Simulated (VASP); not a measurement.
# Ta2Bi2O (P-6m2) in VASP: single point with PBE

Aim: the single point of Ta2Bi2O with PBE.

Everything below comes from runs of VASP 6.6.1. Logs are shortened: lines on timing, memory, paths and dates and some standing lists are left out, and cuts for length are marked.

### 1 The cell of the first run

The structure is hexagonal, space group P-6m2 (No. 187). The conventional cell has a = 3.480 Å, b = 3.480 Å, c = 10.223 Å, α = 90.00°, β = 90.00°, γ = 120.00°. Within 3.9 Å of Ta (site symmetry -6m2) lie 6 Bi at 2.96 Å and 6 Ta at 3.48 Å. Ta (site symmetry -6m2) has 3 O at 2.01 Å within 2.7 Å. Within 3.9 Å of Bi (site symmetry 3m) lie 4 Ta at 2.94 to 2.96 Å and 6 Bi at 3.48 Å and 3 O at 3.56 Å. Within 2.7 Å of O (site symmetry -6m2) lie 3 Ta at 2.01 Å.

The cell was generated, and may not be a known phase.

### 2 Single point, PBE

The input, INCAR:

```
SYSTEM = Ta2Bi2O
PREC = Accurate ; ENCUT = 600
EDIFF = 1E-6 ; ISMEAR = 0
SIGMA = 0.15 ; LREAL = .False.
LASPH = .True. ; NELM = 120
ALGO = Normal ; ISIF = 2
LWAVE = .False. ; LCHARG = .False.
GGA = PE ; NBANDS = 37
GGA_COMPAT = .False.
```

The input, KPOINTS:

```
regular mesh
0
Gamma
  3 3 2
  0 0 0
```

The input, POSCAR:

```
Ta2Bi2O
1.0
    3.4801177935     -0.0000000024      0.0000000000
   -1.7400588947      3.0138704186      0.0000000000
    0.0000000000      0.0000000000     10.2234425359
Ta Bi O
2 2 1
Direct
    0.3333333333      0.6666666667      0.5000000000
    0.0000000000      0.0000000000      0.0000000000
    0.0000000000      0.0000000000      0.7123701781
    0.0000000000      0.0000000000      0.2876298219
    0.6666666667      0.3333333333      0.0000000000
```

Potentials or basis: VASP PAW PBE potentials, release 64 (Ta_pv, Bi_d, O).

Command:

```sh
$ cat potpaw_PBE.64/Ta_pv/POTCAR potpaw_PBE.64/Bi_d/POTCAR potpaw_PBE.64/O/POTCAR > POTCAR
$ mpirun -np 1 vasp_std > vasp.out
```

OUTCAR:

```text
SYSTEM = Ta2Bi2O
   PREC = Accurate
   ENCUT = 600
   EDIFF = 1E-6
   ISMEAR = 0
   LREAL = .False.
   LASPH = .True.
   NELM = 120
   ISIF = 2
   GGA = PE

 ion  position               nearest neighbor table
   1  0.333  0.667  0.500-   3 2.96   4 2.96   3 2.96   4 2.96   3 2.96   4 2.96
   2  0.000  0.000  0.000-   5 2.01   5 2.01   5 2.01   3 2.94   4 2.94
   3  0.000  0.000  0.712-   2 2.94   1 2.96   1 2.96   1 2.96
   4  0.000  0.000  0.288-   2 2.94   1 2.96   1 2.96   1 2.96
   5  0.667  0.333  0.000-   2 2.01   2 2.01   2 2.01

  LATTYP: Found a hexagonal cell.
 ALAT       =     3.4801177935
 C/A-ratio  =     2.9376714073

  Lattice vectors:

 A1 = (   3.4801177935,  -0.0000000024,   0.0000000000)
 A2 = (  -1.7400588947,   3.0138704186,   0.0000000000)
 A3 = (   0.0000000000,   0.0000000000,  10.2234425359)

Analysis of symmetry for initial positions (statically):
=====================================================================
 Subroutine PRICEL returns:
 Original cell was already a primitive cell.

 Routine SETGRP: Setting up the symmetry group for a
 hexagonal supercell.

 Subroutine GETGRP returns: Found 12 space group operations
 (whereof 12 operations were pure point group operations)
 out of a pool of 24 trial point group operations.

The static configuration has the point symmetry D_3h.

Analysis of symmetry for dynamics (positions and initial velocities):
=====================================================================
 Subroutine PRICEL returns:
 Original cell was already a primitive cell.

 Routine SETGRP: Setting up the symmetry group for a
 hexagonal supercell.

 Subroutine GETGRP returns: Found 12 space group operations
 (whereof 12 operations were pure point group operations)
 out of a pool of 24 trial point group operations.

The dynamic configuration has the point symmetry D_3h.

 Subroutine INISYM returns: Found 12 space group operations
 (whereof 12 operations are pure point group operations),
 and found     1 'primitive' translations

----------------------------------------------------------------------------------------

                                     Primitive cell

  volume of cell :     107.2298

  direct lattice vectors                    reciprocal lattice vectors
     3.480117793 -0.000000002  0.000000000     0.287346596  0.165899634  0.000000000
    -1.740058895  3.013870419  0.000000000     0.000000000  0.331799269  0.000000000
     0.000000000  0.000000000 10.223442536     0.000000000  0.000000000  0.097814410

  length of vectors
     3.480117793  3.480117794 10.223442536     0.331799269  0.331799269  0.097814410

  position of ions in fractional coordinates (direct lattice)
     0.333333333  0.666666667  0.500000000
     0.000000000  0.000000000  0.000000000
     0.000000000  0.000000000  0.712370178
     0.000000000  0.000000000  0.287629822
     0.666666667  0.333333333  0.000000000

  ion indices of the primitive-cell ions
   primitive index   ion index
                 1           1
                 2           2
                 3           3
                 4           4
                 5           5

----------------------------------------------------------------------------------------

 KPOINTS: regular mesh

Automatic generation of k-mesh.
 Grid dimensions read from file:
 generate k-points for:    3    3    2

 Generating k-lattice:

  Cartesian coordinates                     Fractional coordinates (reciprocal lattice)
     0.095782199  0.055299878  0.000000000     0.333333333  0.000000000  0.000000000
     0.000000000  0.110599756  0.000000000    -0.000000000  0.333333333  0.000000000
     0.000000000  0.000000000  0.048907205     0.000000000  0.000000000  0.500000000

  Length of vectors
     0.110599756  0.110599756  0.048907205

  Shift w.r.t. Gamma in fractional coordinates (k-lattice)
     0.000000000  0.000000000  0.000000000

 Subroutine IBZKPT returns following result:
 ===========================================

 Found      6 irreducible k-points:

 Following reciprocal coordinates:
            Coordinates               Weight
  0.000000  0.000000  0.000000      1.000000
  0.333333  0.000000  0.000000      6.000000
  0.333333  0.333333  0.000000      2.000000
  0.000000  0.000000  0.500000      1.000000
  0.333333  0.000000  0.500000      6.000000
  0.333333  0.333333  0.500000      2.000000
   k-points           NKPTS =      6   k-points in BZ     NKDIM =      6   number of bands    NBANDS=     37
   number of dos      NEDOS =    301   number of ions     NIONS =      5
   total plane-waves  NPLWV =  65856
   dimension x,y,z NGX =    28 NGY =   28 NGZ =   84
   dimension x,y,z NGXF=    56 NGYF=   56 NGZF=  168
   ions per type =               2   2   1
   NGX,Y,Z   is equivalent  to a cutoff of  13.38, 13.38, 13.66 a.u.
   NGXF,Y,Z  is equivalent  to a cutoff of  26.75, 26.75, 27.32 a.u.
 SYSTEM =  Ta2Bi2O
   PREC   = accura    normal or accurate (medium, high low for compatibility)
   ISTART =      0    job   : 0-new  1-cont  2-samecut
   ICHARG =      2    charge: 1-file 2-atom 10-const
   ISPIN  =      1    spin polarized calculation?
   LNONCOLLINEAR =      F non collinear calculations
   LSORBIT =      F    spin-orbit coupling
   LASPH  =      T    aspherical Exc in radial PAW
   ENCUT  =  600.0 eV  44.10 Ry    6.64 a.u.   6.95  6.95 20.42*2*pi/ulx,y,z
   NELM   =    120;   NELMIN=  2; NELMDL= -5     # of ELM steps
   EDIFF  = 0.1E-05   stopping-criterion for ELM
   LREAL  =      F    real-space projection
   EDIFFG = 0.1E-04   stopping-criterion for IOM
   NSW    =      0    number of steps for IOM
   IBRION =     -1    ionic relax: 0-MD 1-quasi-New 2-CG
   NFREE  =      0    steps in history (QN), initial steepest desc. (CG)
   ISIF   =      2    stress and relaxation
   ISYM   =      2    0-nonsym 1-usesym 2-fastsym
   POTIM  = 0.5000    time-step for ionic-motion
   TEBEG  =    0.0;   TEEND  =   0.0 temperature during run
   PSTRESS=    0.0 pullay stress
   NELECT =      58.0000    total number of electrons
   NUPDOWN=      -1.0000    fix difference up-down
   EMIN   =  10.00;   EMAX   =-10.00  energy-range for DOS
   EFERMI =   0.00;   METHOD = LEGACY
   ISMEAR =     0;   SIGMA  =   0.15  broadening in eV -4-tet -1-fermi 0-gaus
   EFERMI_NEDOS =   21; number of points for ismear=-14 and -15
   IALGO  =     38    algorithm
   IMIX   =      4    mixing-type and parameters
     AMIX     =   0.40;   BMIX     =  1.00
     AMIX_MAG =   1.60;   BMIX_MAG =  1.00
  volume/ion in A,a.u.               =      21.45       144.72
  Fermi-wavevector in a.u.,A,eV,Ry     =   1.333866  2.520642 24.207473  1.779199
  Thomas-Fermi vector in A             =   2.462692
   LORBIT       =      0    0 simple, 1 ext, 2 COOP (PROOUT), +10 PAW based schemes
   GGA     = PE    functional components
   LHFCALC =     F    Hartree Fock is set to
   AEXX    =    0.0000 exact exchange contribution
   IVDW    =     0    specifies the selected vdW correction
   LEPSILON=     F    determine dielectric tensor
   LRPA    =     F    only Hartree local field effects (RPA)
 non-spin polarized calculation
 Gauss-broadening in eV      SIGMA  =   0.15
  energy-cutoff  :      600.00
  volume of cell :      107.23
 maximum number of plane-waves:      3606
 NGX is ok and might be reduce to    28

 number of electron      58.0000010 magnetization

 Free energy of the ion-electron system (eV)
  ---------------------------------------------------
  ext. energy  EPLUGINS =         0.00000000
  ---------------------------------------------------
  free energy    TOTEN  =       -37.72598621 eV

  energy without entropy =      -37.64525983  energy(sigma->0) =      -37.68562302

 E-fermi :   7.5535     XC(G=0): -11.0728

 val. band max:        7.5377365825   @ k =   0.3333   0.3333   0.0000
 cond. band min:       7.5728778775   @ k =   0.3333   0.0000   0.0000
 fundamental gap:      0.0351412950
 Fermi energy:         7.5535216521

 k-point     1 :       0.0000    0.0000    0.0000
  band No.  band energies     occupation
      1     -28.7106      2.00000
      2     -28.7106      2.00000
      3     -28.4857      2.00000
      4     -27.4732      2.00000
      5     -27.3190      2.00000
      6     -27.3190      2.00000
[... 29 lines left out ...]
     36      12.6596      0.00000
     37      12.6606      0.00000

 k-point     2 :       0.3333    0.0000    0.0000
  band No.  band energies     occupation
      1     -28.9621      2.00000
      2     -28.7590      2.00000
      3     -28.4667      2.00000
      4     -27.4554      2.00000
      5     -27.4429      2.00000
      6     -27.3496      2.00000
[... 29 lines left out ...]
     36      10.5189      0.00000
     37      10.7096      0.00000

 k-point     3 :       0.3333    0.3333    0.0000
  band No.  band energies     occupation
      1     -29.0072      2.00000
      2     -28.8617      2.00000
      3     -28.4571      2.00000
      4     -27.4464      2.00000
      5     -27.4379      2.00000
      6     -27.4317      2.00000
[... 29 lines left out ...]
     36      10.3855      0.00000
     37      10.7379      0.00000

 k-point     4 :       0.0000    0.0000    0.5000
  band No.  band energies     occupation
      1     -28.7106      2.00000
      2     -28.7106      2.00000
      3     -28.4857      2.00000
      4     -27.4732      2.00000
      5     -27.3190      2.00000
      6     -27.3190      2.00000
[... 29 lines left out ...]
     36      12.0949      0.00000
     37      12.6725      0.00000

 k-point     5 :       0.3333    0.0000    0.5000
  band No.  band energies     occupation
      1     -28.9621      2.00000
      2     -28.7590      2.00000
      3     -28.4667      2.00000
      4     -27.4554      2.00000
      5     -27.4429      2.00000
      6     -27.3496      2.00000
[... 29 lines left out ...]
     36      10.6132      0.00000
     37      10.9077      0.00000

 k-point     6 :       0.3333    0.3333    0.5000
  band No.  band energies     occupation
      1     -29.0072      2.00000
      2     -28.8617      2.00000
      3     -28.4571      2.00000
      4     -27.4465      2.00000
      5     -27.4379      2.00000
      6     -27.4317      2.00000
[... 29 lines left out ...]
     36      10.2100      0.00000
     37      10.3903      0.00000

------------------------ aborting loop because EDIFF is reached ----------------------------------------

  FORCE on cell =-STRESS in cart. coord.  units (eV):
  Direction    XX          YY          ZZ          XY          YZ          ZX
  --------------------------------------------------------------------------------------
  -------------------------------------------------------------------------------------
  Total        0.0917165      0.0917165     -0.0616943     -0.0000000      0.0000000      0.0000000
  in kB        1.3703847      1.3703847     -0.9218071     -0.0000000      0.0000000      0.0000000
  external PRESSURE =       0.6063208 kB  Pullay stress =       0.0000000 kB

 VOLUME and BASIS-vectors are now :
 -----------------------------------------------------------------------------
  energy-cutoff  :      600.00
  volume of cell :      107.23
      direct lattice vectors                 reciprocal lattice vectors
     3.480117793 -0.000000002  0.000000000     0.287346596  0.165899634  0.000000000
    -1.740058895  3.013870419  0.000000000     0.000000000  0.331799269  0.000000000
     0.000000000  0.000000000 10.223442536     0.000000000  0.000000000  0.097814410

 POSITION                                       TOTAL-FORCE (eV/Angst)
 -----------------------------------------------------------------------------------
      0.00000      2.00925      5.11172        -0.000000      0.000000      0.000000
      0.00000      0.00000      0.00000        -0.000000      0.000000      0.000000
      0.00000      0.00000      7.28288        -0.000000      0.000000      0.017532
      0.00000      0.00000      2.94057        -0.000000      0.000000     -0.017532
      1.74006      1.00462      0.00000         0.000000     -0.000000      0.000000
 -----------------------------------------------------------------------------------
    total drift:                               -0.000001      0.000000      0.000000

  FREE ENERGIE OF THE ION-ELECTRON SYSTEM (eV)
  ---------------------------------------------------
  free  energy   TOTEN  =       -37.7259862135 eV

  energy  without entropy=      -37.6452598272  energy(sigma->0) =      -37.68562302
```

Wall time 44 s (1 thread of Intel Xeon 8481C, shared host); peak memory 0.25 GiB.

What came out:

```
Free energy            : -37.7260 eV
Pressure               : 0.1 GPa
Largest force          : 0.018 eV/Å
Band gap on the k mesh : zero (bands 29 and 30 overlap by 1.86 eV)
```

Forces on the atoms (eV/Å):
```
Ta   0.000  0.000  0.000
Ta   0.000  0.000  0.000
Bi   0.000  0.000  0.018
Bi   0.000  0.000 -0.018
O    0.000  0.000  0.000
```

Stress tensor (GPa, compression positive):
```
 0.14  0.00  0.00
 0.00  0.14  0.00
 0.00  0.00 -0.09
```

Caveat: the k points lie up to 0.69 Å⁻¹ apart, too coarse for converged energies and pressures of a metal; spin-orbit coupling is left out, which moves the levels of the heavy elements.

The gap in the log of VASP goes by the Fermi energy; the results here count the filled bands.